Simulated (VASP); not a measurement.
Set up this calculation in VASP 6.6.1, as the native input.

| Item | Value |
| --- | --- |
| Task | single point |
| Functional | PBE |
| Potentials or basis | VASP PAW PBE potentials, release 64 (Pt, I) |
| Cutoff | 500 eV |
| k mesh | 4 × 4 × 4 |
| Occupations | fermi-dirac, width 0.0389 eV |
| Spin | no spin polarisation |
| Dipole correction | no |
| Further INCAR settings | ALGO = Normal; EDIFF = 1e-06; NBANDS = 36 |

The structure of Pt2I lies in POSCAR:

```
Pt2I
1.0
    0.0000000000      4.1952980000      4.1952980000
    4.1952980000      0.0000000000      4.1952980000
    4.1952980000      4.1952980000      0.0000000000
Pt I
4 2
Direct
    0.6250000000      0.6250000000      0.6250000000
    0.1250000000      0.6250000000      0.6250000000
    0.6250000000      0.6250000000      0.1250000000
    0.6250000000      0.1250000000      0.6250000000
    0.0000000000      0.0000000000      0.0000000000
    0.2500000000      0.2500000000      0.2500000000
```

The input as run:

INCAR

```
SYSTEM = Pt2I
PREC = Accurate
ENCUT = 500
EDIFF = 1E-6
ISMEAR = -1
SIGMA = 0.0389
LREAL = .False.
LASPH = .True.
NELM = 120
ALGO = Normal
ISIF = 2
LWAVE = .False.
LCHARG = .True.
GGA = PE
LELF = .True.
LVHAR = .True.
NBANDS = 36
GGA_COMPAT = .False.
```

KPOINTS

```
regular mesh
0
Gamma
  4 4 4
  0 0 0
```

Potentials or basis: VASP PAW PBE potentials, release 64 (Pt, I).

Launch:

```bash
$ cat potpaw_PBE.64/Pt/POTCAR potpaw_PBE.64/I/POTCAR > POTCAR
$ mpirun -np 1 vasp_std > vasp.out
```

Results of the run:

The pressure is -14.1 GPa. The band gap on the k mesh is zero (bands 27 and 28 overlap by 0.85 eV).

Caveat: the cell stands under tension; spin-orbit coupling is left out, which moves the levels of the heavy elements.

Run time: 62 s on 1 thread of Intel Xeon 8481C (shared host), peak memory 0.32 GiB.
